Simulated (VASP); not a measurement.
Write the native input for VASP 6.6.1 that does the following.

* Task: electric field gradients
* Functional: LDA
* Potentials or basis: VASP PAW LDA potentials, release 64 (Ba_sv, O)
* Cutoff: 520 eV
* k mesh: 8 × 8 × 8
* Occupations: fermi-dirac, width 0.02 eV
* Spin: no spin polarisation
* Dipole correction: no
* Further INCAR settings: ALGO = Normal; EDIFF = 1e-08; NBANDS = 15

The structure of BaO lies in POSCAR:

```
BaO
1.0
    0.0000000000      2.7408026069      2.7408026069
    2.7408026069      0.0000000000      2.7408026069
    2.7408026069      2.7408026069      0.0000000000
Ba O
1 1
Direct
    0.0000000000      0.0000000000      0.0000000000
    0.5000000000      0.5000000000      0.5000000000
```

The input as run:

INCAR

```
PREC = Accurate ; ENCUT = 520
EDIFF = 1E-8 ; ISMEAR = -1
SIGMA = 0.02 ; LREAL = F
LASPH = T ; NELM = 120
ALGO = Normal ; ISIF = 2
LWAVE = F ; LCHARG = F
LEFG = T ; NBANDS = 15
GGA_COMPAT = F
```

KPOINTS

```
Automatic mesh
0
Gamma
  8 8 8
```

Potentials or basis: VASP PAW LDA potentials, release 64 (Ba_sv, O).

Launch:

```bash
$ cat potpaw_LDA.64/Ba_sv/POTCAR potpaw_LDA.64/O/POTCAR > POTCAR
$ mpirun -np 1 vasp_std > vasp.out
```

Results of the run:

```json
{"Pressure": "-0.1 GPa", "Band gap on the k mesh": "1.71 eV", "Largest electric field gradient by atom": "under 0.05 V/Å² on every atom"}
```

Caveat: spin-orbit coupling is left out, which moves the levels of the heavy elements.

Wall time 30 s on 1 thread of Intel(R) Xeon(R) Platinum 8175M CPU @ 2.50GHz (Skylake/Cascade Lake), with other jobs on the host, peak memory 0.15 GiB.
